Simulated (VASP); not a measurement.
A run of VASP 6.6.1 is set up as follows.

The input INCAR:

```
SYSTEM = LiZn3
ALGO     = Normal         ! electronic algorithm
EDIFF    = 1E-6           ! SCF threshold, eV
ENCUT    = 520            ! plane-wave cutoff, eV
ISIF     = 2              ! what is computed and relaxed
ISMEAR   = 0              ! smearing method
LASPH    = .TRUE.         ! aspherical terms in the spheres
LCHARG   = .FALSE.        ! write CHGCAR
LREAL    = .FALSE.        ! projectors in reciprocal space
LWAVE    = .FALSE.        ! write WAVECAR
NBANDS   = 28             ! bands
NELM     = 100            ! most SCF steps
PREC     = Accurate       ! precision mode
SIGMA    = 0.1            ! smearing width, eV
```

The input KPOINTS:

```
k-points
0
G
  12 12 12
  0 0 0
```

File POSCAR:

```
LiZn3
1.0
    0.0000000000      2.9478355794      2.9478355794
    2.9478355794      0.0000000000      2.9478355794
    2.9478355794      2.9478355794      0.0000000000
Li Zn
1 3
Direct
    0.0000000000      0.0000000000      0.0000000000
    0.2500000000      0.2500000000      0.2500000000
    0.7500000000      0.7500000000      0.7500000000
    0.5000000000      0.5000000000      0.5000000000
```

Potentials or basis: VASP PAW LDA potentials, release 64 (Li_sv, Zn).

Command:

```sh
$ cat potpaw_LDA.64/Li_sv/POTCAR potpaw_LDA.64/Zn/POTCAR > POTCAR
$ mpirun -np 1 vasp_std > vasp.out
```

Q: What does it give for the band gap on the k mesh?

A: Zero (an odd number of electrons rules out a gap without spin polarisation).

Run time: the LDA single point behind this (4 atoms in its input) took 34 s (wall time) on one MPI rank of Intel Xeon 6975P-C (Granite Rapids). The host was shared with other jobs.
